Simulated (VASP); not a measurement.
# TePb (Pm-3m) in VASP: settings compared, part 2 of 2

VASP 6.6.1. The steps go on from the part before.

## Step 5: Relaxation of cell and atoms, PBEsol-based global hybrid with 25 % exact exchange

Contents of POSCAR:

```
TePb
1.0
    4.0022870000      0.0000000000      0.0000000000
    0.0000000000      4.0022870000      0.0000000000
    0.0000000000      0.0000000000      4.0022870000
Pb Te
1 1
Direct
    0.0000000000      0.0000000000      0.0000000000
    0.5000000000      0.5000000000      0.5000000000
```

Contents of INCAR.step1:

```
SYSTEM = TePb
PREC = Accurate
ENCUT = 500
EDIFF = 1E-5
ISMEAR = -1
SIGMA = 0.05
LREAL = .FALSE.
LASPH = .TRUE.
NELM = 120
ALGO = Normal
LWAVE = .TRUE.
LCHARG = .FALSE.
GGA = PE
NBANDS = 17
GGA_COMPAT = .FALSE.
IBRION = 2
ISIF = 3
EDIFFG = -0.005
NELMIN = 4
NSW = 100
KPAR = 8
```

Contents of INCAR.step2:

```
SYSTEM = TePb
PREC = Accurate
ENCUT = 500
EDIFF = 1E-7
ISMEAR = -1
SIGMA = 0.05
LREAL = .FALSE.
LASPH = .TRUE.
NELM = 120
ALGO = Normal
ISIF = 3
LWAVE = .FALSE.
LCHARG = .FALSE.
GGA = PS
LHFCALC = .TRUE.
AEXX = 0.25
PRECFOCK = Normal
IBRION = 2
NSW = 60
EDIFFG = -0.01
ISTART = 1
GGA_COMPAT = .FALSE.
NELMIN = 4
KPAR = 8
```

Contents of KPOINTS:

```
regular mesh
0
G
  4 4 4
  0 0 0
```

Potentials or basis: VASP PAW PBE potentials, release 64 (Pb_d, Te).

Command:

```
cat potpaw_PBE.64/Pb_d/POTCAR potpaw_PBE.64/Te/POTCAR > POTCAR
cp INCAR.step1 INCAR
mpirun -np 8 vasp_std > vasp.out
cp INCAR.step2 INCAR
mpirun -np 8 vasp_std > vasp.out
```

OUTCAR:

```text
SYSTEM = TePb
   PREC = Accurate
   ENCUT = 500
   EDIFF = 1E-7
   ISMEAR = -1
   LREAL = .FALSE.
   LASPH = .TRUE.
   NELM = 120
   ISIF = 3
   GGA = PS
   LHFCALC = .TRUE.
   AEXX = 0.25
   PRECFOCK = Normal
   IBRION = 2
   NSW = 60
   EDIFFG = -0.01
   ISTART = 1
   NELMIN = 4

 ion  position               nearest neighbor table
   1  0.000  0.000  0.000-   2 3.47   2 3.47   2 3.47   2 3.47   2 3.47   2 3.47   2 3.47   2 3.47

   2  0.500  0.500  0.500-   1 3.47   1 3.47   1 3.47   1 3.47   1 3.47   1 3.47   1 3.47   1 3.47

  LATTYP: Found a simple cubic cell.
 ALAT       =     4.0022870000

  Lattice vectors:

 A1 = (   4.0022870000,   0.0000000000,   0.0000000000)
 A2 = (   0.0000000000,   4.0022870000,   0.0000000000)
 A3 = (   0.0000000000,   0.0000000000,   4.0022870000)

Analysis of symmetry for initial positions (statically):
=====================================================================
 Subroutine PRICEL returns:
 Original cell was already a primitive cell.

 Routine SETGRP: Setting up the symmetry group for a
 simple cubic supercell.
[... 152 lines left out ...]

 number of electron      20.0000009 magnetization

 Free energy of the ion-electron system (eV)
  ---------------------------------------------------
  ext. energy  EPLUGINS =         0.00000000
  ---------------------------------------------------
  free energy    TOTEN  =        -9.88643402 eV

  energy without entropy =       -9.88637390  energy(sigma->0) =       -9.88640396

------------------------ aborting loop because EDIFF is reached ----------------------------------------

  FORCE on cell =-STRESS in cart. coord.  units (eV):
  Direction    XX          YY          ZZ          XY          YZ          ZX
  --------------------------------------------------------------------------------------
  -------------------------------------------------------------------------------------
  Total       -0.9589544     -0.9589544     -0.9589544      0.0000000      0.0000000      0.0000000
  in kB      -23.9653534    -23.9653534    -23.9653534      0.0000000      0.0000000      0.0000000
  external PRESSURE =     -23.9653534 kB  Pullay stress =       0.0000000 kB
[... 95 lines left out ...]
--------------------------------------- Ionic step        4  -------------------------------------------

 number of electron      19.9999994 magnetization

 Free energy of the ion-electron system (eV)
  ---------------------------------------------------
  ext. energy  EPLUGINS =         0.00000000
  ---------------------------------------------------
  free energy    TOTEN  =        -9.91127547 eV

  energy without entropy =       -9.91120701  energy(sigma->0) =       -9.91124124

 E-fermi :   6.7565     XC(G=0):  -7.9330

 val. band max:        6.3280156938   @ k =   0.5000   0.2500   0.0000
 cond. band min:       7.1529415001   @ k =   0.5000   0.5000   0.0000
 fundamental gap:      0.8249258063
 Fermi energy:         6.7565107947

 k-point     1 :       0.0000    0.0000    0.0000
  band No.  band energies     occupation
      1     -12.9051      2.00000
      2     -12.9051      2.00000
      3     -12.8089      2.00000
      4     -12.8089      2.00000
      5     -12.8089      2.00000
      6      -7.5824      2.00000
      7      -0.9020      2.00000
      8       4.3065      2.00000
      9       4.3065      2.00000
     10       4.3065      2.00000
     11      11.3595      0.00000
     12      11.3595      0.00000
     13      13.3281      0.00000
     14      13.3281      0.00000
[... 180 lines left out ...]
  FREE ENERGIE OF THE ION-ELECTRON SYSTEM (eV)
  ---------------------------------------------------
  free  energy   TOTEN  =        -9.9112754689 eV

  energy  without entropy=       -9.9112070092  energy(sigma->0) =       -9.91124124

 reached required accuracy - stopping structural energy minimisation
```

OUTCAR.step1:

```text
SYSTEM = TePb
   PREC = Accurate
   ENCUT = 500
   EDIFF = 1E-5
   ISMEAR = -1
   LREAL = .FALSE.
   LASPH = .TRUE.
   NELM = 120
   GGA = PE
   IBRION = 2
   ISIF = 3
   EDIFFG = -0.005
   NELMIN = 4
   NSW = 100
[... 260 lines left out ...]
 cond. band min:       6.4263984432   @ k =   0.5000   0.0000   0.0000
 fundamental gap:      0.1143241705
 Fermi energy:         6.3668047147

 k-point     1 :       0.0000    0.0000    0.0000
  band No.  band energies     occupation
      1     -10.9427      2.00000
      2     -10.9427      2.00000
      3     -10.8617      2.00000
      4     -10.8617      2.00000
      5     -10.8617      2.00000
      6      -5.8083      2.00000
[... 218 lines left out ...]
  FREE ENERGIE OF THE ION-ELECTRON SYSTEM (eV)
  ---------------------------------------------------
  free  energy   TOTEN  =        -6.9513800027 eV

  energy  without entropy=       -6.9278227087  energy(sigma->0) =       -6.93960136

 reached required accuracy - stopping structural energy minimisation
```

OSZICAR.step1:

```text
N       E                     dE             d eps       ncg     rms          rms(c)
DAV:   1     0.144868989381E+03    0.14487E+03   -0.87221E+03   340   0.111E+03
DAV:   2     0.226398203669E+01   -0.14261E+03   -0.13838E+03   365   0.286E+02
DAV:   3    -0.694536305038E+01   -0.92093E+01   -0.90119E+01   428   0.771E+01
DAV:   4    -0.718862519516E+01   -0.24326E+00   -0.24282E+00   453   0.145E+01
[... 19 lines left out ...]
       N       E                     dE             d eps       ncg     rms          rms(c)
DAV:   1    -0.695183328986E+01   -0.45489E-03   -0.13003E-02   424   0.170E+00    0.114E-01
DAV:   2    -0.695144189209E+01    0.39140E-03   -0.70188E-04   431   0.393E-01    0.439E-02
DAV:   3    -0.695137974235E+01    0.62150E-04   -0.22300E-04   401   0.220E-01    0.926E-03
DAV:   4    -0.695138000274E+01   -0.26039E-06   -0.50703E-06   174   0.206E-02
   3 F= -.69513800E+01 E0= -.69396014E+01  d E =-.117577E-02
```

Run time: 16 min. Hardware: 8 MPI ranks of AMD EPYC 7R43 (Zen 3), shared host; peak memory 0.15 GiB.

What came out:

| Item | Value |
| --- | --- |
| Free energy | -9.9113 eV |
| Relaxed volume | 30.50 Å³/atom |
| Relaxed cell | a = 3.937 Å, b = 3.937 Å, c = 3.937 Å, α = 90.00°, β = 90.00°, γ = 90.00° |
| Space group after relaxing (to 0.1 Å) | Pm-3m (No. 221) |
| Energy gained by relaxing | 12.4 meV/atom |
| Ionic steps | 4 |
| Pressure after relaxing | 0.0 GPa |
| Band gap on the k mesh | zero (bands 10 and 11 overlap by 1.94 eV) |

Step by step:
```csv
step,energy change (eV),largest force (eV/Å),pressure (GPa),volume (Å³)
1,0.0000,0.0000,-2.40,64.11
2,-0.0210,0.0000,1.06,59.76
3,-0.0249,0.0000,0.06,60.93
4,-0.0248,0.0000,-0.03,61.00
```

Final structure:
```
Pb Te
1.0
     3.93656    0.00000    0.00000
     0.00000    3.93656    0.00000
     0.00000    0.00000    3.93656
Pb Te
1 1
Direct
  0.00000 0.00000 0.00000
  0.50000 0.50000 0.50000
```

Caveat: the k points lie up to 0.40 Å⁻¹ apart in the final cell, too coarse for converged energies and pressures of a metal; the PAW data sets were made with another functional, which shifts forces and pressure a little; spin-orbit coupling is left out, which moves the levels of the heavy elements.

## Step 6: Summary

```csv
task,level,spin,cell,k mesh,smearing,grid for exact exchange (PRECFOCK),share of exact exchange,second try,gap on the mesh (eV),pressure (GPa)
single point,PBE,off,as given,5 × 5 × 5,fermi-dirac 0.04 eV,-,-,-,none,-0.5
single point,PBE,off,as given,7 × 7 × 7,gaussian 0.017 eV,-,-,-,none,0.0
single point,PBE,"non-collinear, zero start, SOC",as given,5 × 5 × 5,fermi-dirac 0.05 eV,-,-,-,-,0.0
relaxation of cell and atoms,PBEsol-based global hybrid with 25 % exact exchange,off,relaxed,4 × 4 × 4,fermi-dirac 0.05 eV,Normal,0.25,timeout,none,0.0
```

Alike in all rows: potentials or basis VASP PAW PBE potentials, release 64 (Pb_d, Te); cutoff (eV) 500.

Caveats: some runs use coarse meshes; spin-orbit coupling is left out, which moves the levels of the heavy elements (at least some runs); semilocal functionals underestimate gaps, and a narrow one can read as zero (at least some runs); the PAW data sets were made with another functional, which shifts forces and pressure a little (at least some runs).

Total energies depend on the potentials used, so only differences within one code and one set of settings carry meaning.

The gap in the log of VASP goes by the Fermi energy; the results here count the filled bands.